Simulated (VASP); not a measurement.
Runs of VASP 6.6.1 on BN. The structure is that of space group Fmm2 (No. 42), or close to it. The cells are those of the table. 

```csv
cell,gap on the mesh (eV),pressure (GPa),largest force (eV/Å)
"a = 4.112, b = 2.502, c = 3.713 Å, angles 80.3, 36.8, 62.9°, 2 atoms",3.61,-3.9,0.01
"a = 4.028, b = 2.451, c = 3.637 Å, angles 80.3, 36.8, 62.9°, 2 atoms",3.62,(b),0.02
"a = 4.084, b = 2.485, c = 3.688 Å, angles 80.3, 36.8, 62.9°, 2 atoms",3.62,(a),0.01
"a = 4.057, b = 2.468, c = 3.662 Å, angles 80.3, 36.8, 62.9°, 2 atoms",3.62,5.9,0.02
"a = 4.166, b = 2.535, c = 3.762 Å, angles 80.3, 36.8, 62.9°, 2 atoms",3.59,-12.2,0.01
```

Alike in all rows: task single point; level LDA; potentials or basis VASP PAW LDA potentials, release 64 (B, N); no spin polarisation; k mesh 8 × 8 × 8; cutoff (eV) 600; smearing gaussian 0.01 eV.

Task: Estimate the missing entries.

Result: (a) 0.8; (b) 11.6.

Caveats: the cell stands under tension (at least some runs); the stress differs along the axes, from -1 to 18 GPa (at least some runs); the stress differs along the axes, from -1 to 10 GPa (at least some runs); the stress differs along the axes, from -18 to -1 GPa (at least some runs).

A k mesh can miss the band edges.

Cost: 5 timed runs behind this (LDA single point; inputs of 2 atoms) took 16 to 18 s of wall time each (median 17 s), on one MPI rank of Intel Xeon Platinum 8259CL (Skylake/Cascade Lake). Launch command: `mpirun -np 1 vasp_std > vasp.out`. The hosts were shared with other jobs.
